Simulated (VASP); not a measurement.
# Cl: single point with PBE

The system is Cl.

```
Cl
1.0
     0.00000    3.18099    3.18099
     3.18099    0.00000    3.18099
     3.18099    3.18099    0.00000
Cl
2
Direct
  0.00000 0.00000 0.00000
  0.25000 0.25000 0.25000
```

This cell differs from its parent crystal: volume scaled by 0.95.

- Program: VASP 6.6.1
- Task: single point
- Functional: PBE
- Potentials or basis: VASP PAW PBE potentials, release 64 (Cl)
- Cutoff: 520 eV
- k mesh: 14 × 14 × 14
- Occupations: fermi-dirac, width 0.08 eV
- Spin: no spin polarisation
- Dipole correction: no
- Further INCAR settings: ALGO = Normal; EDIFF = 1e-06; NBANDS = 14

The pressure is 1.0 GPa and the band gap on the k mesh is zero (band 7 reaches -0.54 eV, above the bottom of band 8 at -1.82 eV).

Levels at points of the mesh, in eV from the Fermi level:
```csv
k point,band 5,band 6,band 7,band 8,band 9,band 10
"(0.00, 0.00, 0.00)",-2.87,-0.92,-0.92,-0.92,6.41,10.49
"(0.50, 0.00, 0.00)",-3.29,-0.33,-0.33,-0.13,8.73,9.41
"(0.50, 0.50, 0.00)",-1.90,-1.90,0.37,0.37,8.21,8.21
```

Run time: 32 s on 1 thread of Intel(R) Xeon(R) 6975P-C (Granite Rapids), with other jobs on the host, peak memory 0.22 GiB.
